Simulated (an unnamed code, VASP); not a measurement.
## Ge in VASP and in the unnamed code

```
Ge
1.0
     0.00000    2.81478    2.81478
     2.81478    0.00000    2.81478
     2.81478    2.81478    0.00000
Ge
2
Direct
  0.50000 0.50000 0.50000
  0.75000 0.75000 0.75000
```

Alike in both runs: task single point; functional LDA; k mesh 4 × 4 × 4; occupations fermi-dirac, width 0.05 eV; no spin polarisation.

```csv
,VASP,unnamed code
version,VASP 6.6.1,unnamed code
potentials or method,"VASP PAW LDA potentials, release 64 (Ge_d), cutoff 520 eV","plane waves (420 eV) with PAW, scalar-relativistic"
valence electrons in the cell,28,28
```

|  | VASP | unnamed code | unnamed code less VASP |
| --- | --- | --- | --- |
| pressure (GPa) | 0.6 | 0.6 | +0.05 |

LDA's correlation is that of Perdew and Zunger in VASP and of Perdew and Wang (1992) in the unnamed code.

The k mesh is coarse, so the values compare programs but aren't converged.

How long it took:

|  | VASP | unnamed code |
| --- | --- | --- |
| wall time | not given | 0.53 s |
| run on | 1 core | 2 threads |
| processor | Intel Xeon 8259CL | Arm Neoverse V1 |
| launch command | `mpirun -np 1 vasp_std > vasp.out` | `dft run input.yaml --threads 2 --pin off --max-ram 5120MiB --backend cpu --events-out ev --progress --plain --runs-dir out` |

Each time is that of a single run on a host shared with other jobs, which can slow it. A time includes anything else that the run computed. The unnamed code was a development build. These times show the scale of the cost.
